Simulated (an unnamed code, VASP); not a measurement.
Two plane-wave programs on MoS2

```xyz
3
Lattice="1.5765 0.9102 5.9965 -1.5765 0.9102 5.9965 0.0000 -1.8204 5.9965" Properties=species:S:1:pos:R:3 pbc="T T T"
Mo    0.0000    0.0569   -0.0485
S     0.0000    0.0000   13.5562
S     0.0000    0.0000   10.4290
```

Change from the starting cell: all Mo atoms moved -0.075 Å, as atom 1 towards its neighbour atom 2 (S) at 2.399 Å.

Alike in both runs: task single point; functional PBE; dispersion D3(BJ); k mesh 12 × 12 × 12; occupations gaussian, width 0.05 eV; no spin polarisation.

|  | VASP | unnamed code |
| --- | --- | --- |
| version | VASP 6.6.1 | unnamed code |
| potentials or method | VASP PAW PBE potentials, release 64 (Mo_sv, S) | scalar-relativistic, plane waves, PAW |
| plane-wave cutoff (eV) | 520 | 420 |
| valence electrons in the cell | 26 | 26 |

```tsv
	VASP	unnamed code	unnamed code less VASP
gap on the k mesh at the Fermi level (eV)	0.73	0.71	-0.017
least direct gap on the mesh (eV)	1.73	1.71	-0.014
pressure (GPa)	0.3	0.5	+0.14
traceless stress, the component that is largest in VASP (GPa)	-1.26	-1.28	-0.026
rms of the force components (eV/Å)	0.765	0.766	+0.0017
```

Atom by atom the forces differ by 0.007 eV/Å (rms over components).

Cost of the runs:

- unnamed code: 23 s of wall time on 1 thread of an Intel Xeon 6975P-C (Granite Rapids), started by `dft run input.yaml --threads 1 --pin off --max-ram 2560MiB --backend cpu --events-out ev --progress --plain --runs-dir out`.

Each time is that of a single run on a host shared with other jobs, which can slow it. A time includes anything else that the run computed. The unnamed code was a development build.
